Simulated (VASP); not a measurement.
Set up this calculation in VASP 6.6.1, as the native input.

* Task: single point
* Functional: PBE
* Potentials or basis: VASP PAW PBE potentials, release 64 (Sb, Pd)
* Cutoff: 400 eV
* k mesh: 4 × 4 × 1
* Occupations: gaussian, width 0.1 eV
* Spin: no spin polarisation
* Dipole correction: yes
* Further INCAR settings: ALGO = Normal; EDIFF = 1e-06; NBANDS = 14; NELMDL = -8

The structure of SbPd lies in POSCAR:

```
SbPd
1.0
    4.4189270000      0.0000000000      0.0000000000
    0.0000000000      4.4189270000      0.0000000000
    0.0000000000      0.0000000000     14.0000000000
Sb Pd
1 1
Direct
    0.0000000000      0.0000000000      0.5000000000
    0.5000000000      0.5000000000      0.5000000000
```

The cell was generated, and may not be a known phase.

These files were run (other wordings do the same):

INCAR

```
ALGO = Normal
DIPOL = 0.5 0.5 0.500
EDIFF = 1E-6
ENCUT = 400
GGA = PE
GGA_COMPAT = False
IDIPOL = 3
ISIF = 2
ISMEAR = 0
LASPH = True
LCHARG = True
LDIPOL = True
LELF = True
LREAL = False
LVACPOTAV = True
LVHAR = True
LWAVE = False
NBANDS = 14
NELM = 120
NELMDL = -8
PREC = Accurate
SIGMA = 0.1
```

KPOINTS

```
k-points
0
Gamma
  4 4 1
```

Potentials or basis: VASP PAW PBE potentials, release 64 (Sb, Pd).

Run with:

```bash
$ cat potpaw_PBE.64/Sb/POTCAR potpaw_PBE.64/Pd/POTCAR > POTCAR
$ mpirun -np 1 vasp_std > vasp.out
```

Results of the run:

```
Band gap on the k mesh : zero (an odd number of electrons rules out a gap without spin polarisation)
```

Caveat: spin-orbit coupling is left out, which moves the levels of the heavy elements; an odd number of electrons without spin polarisation forces a metal; a magnetic or distorted state may lie lower.

It took 39 s on 1 thread of Intel Xeon 8259CL (shared host), peak memory 0.28 GiB.
